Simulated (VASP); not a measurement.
AgI:

```
CELL_PARAMETERS angstrom
0.00000 3.25793 3.25793
3.25793 0.00000 3.25793
3.25793 3.25793 0.00000
ATOMIC_POSITIONS crystal
I 0.75000 0.75000 0.75000
Ag 0.00000 0.00000 0.00000
```

This cell differs from its parent crystal: volume scaled by 1.02.

Base run:

- Program: VASP 6.6.1
- Functional: PBE
- Potentials or basis: VASP PAW PBE potentials, release 64 (I, Ag)
- Cutoff: 500 eV
- k mesh: 7 × 7 × 7
- Occupations: fermi-dirac, width 0.05 eV
- Spin: no spin polarisation

Its results: band gap on the k mesh 1.34 eV, direct; pressure 1.5 GPa.

Q: The run is repeated on the same cell with these changes: functional from PBE to LDA; potentials or basis from VASP PAW PBE potentials, release 64 (I, Ag) to VASP PAW LDA potentials, release 64 (I, Ag). What comes out?

A: Band gap on the k mesh 1.09 eV, direct; pressure -2.6 GPa.

Caveats: spin-orbit coupling is left out, which moves the levels of the heavy elements.

Wall-clock times with 2 atoms in the input: LDA single point, 20 s on one MPI rank of Intel Xeon Platinum 8375C (Ice Lake); PBE single point, 29 s on one MPI rank of Intel Xeon 8259CL. Each time covers all that its run computed. The hosts were shared with other jobs, which can slow a run.
